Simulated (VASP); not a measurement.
Set up this calculation in VASP 6.6.1, as the native input.

```yaml
Task: single point
Functional: PBE
Dispersion: D3(BJ)
Potentials_or_basis: VASP PAW PBE potentials, release 64 (Pt, Se, H)
Cutoff: 400 eV
k_mesh: 9 × 9 × 1
Occupations: gaussian, width 0.1 eV
Spin: collinear spin
Starting_moments: "[0.0, 0.0, 0.0, 1.0] μB"
Dipole_correction: yes
Further_INCAR_settings: ALGO = Normal; EDIFF = 1e-06; NBANDS = 24; NELMDL = -8
```

The structure of HPtSe2 lies in POSCAR:

```
HPtSe2
1.0
    3.5659183671      0.0000000000      0.0000000000
   -1.7829591835      3.0881758937      0.0000000000
    0.0000000000      0.0000000000     18.5146310503
Pt Se H
1 2 1
Direct
    0.0000000000      0.0000000000      0.2974574816
    0.3425467822      0.7294555109      0.3871894665
    0.3333333333      0.6666666667      0.2160453530
    0.3333333333      0.8333333333      0.4677293945
```

One way to write it, as run:

INCAR

```
SYSTEM = HPtSe2
  PREC = Accurate
  ENCUT = 400
  EDIFF = 1E-6
  ISMEAR = 0
  SIGMA = 0.1
  LREAL = .FALSE.
  LASPH = .TRUE.
  NELM = 200
  ALGO = Normal
  ISIF = 2
  LWAVE = .FALSE.
  LCHARG = .FALSE.
  ISPIN = 2
  MAGMOM = 0 0 0 1
  LORBIT = 11
  LMAXMIX = 4
  LDIPOL = .TRUE.
  IDIPOL = 3
  DIPOL = 0.5 0.5 0.342
  GGA = PE
  IVDW = 12
  NBANDS = 24
  GGA_COMPAT = .FALSE.
  NELMDL = -8
```

KPOINTS

```
regular mesh
0
G
  9 9 1
  0 0 0
```

Potentials or basis: VASP PAW PBE potentials, release 64 (Pt, Se, H).

Command:

```bash
$ cat potpaw_PBE.64/Pt/POTCAR potpaw_PBE.64/Se/POTCAR potpaw_PBE.64/H/POTCAR > POTCAR
$ mpirun -np 1 vasp_std > vasp.out
```

Results of the run:

The largest force is 0.792 eV/Å, the net moment is 0.00 μB per cell and the valence electrons inside the program's atomic spheres are Pt 9.23; Se 3.82, 3.72; H 0.53. The dispersion energy per atom is -0.248 eV.

Run time: 7.5 min on 1 thread of Oxide Virtual Turin-like Processor, on a shared host, peak memory 0.43 GiB.
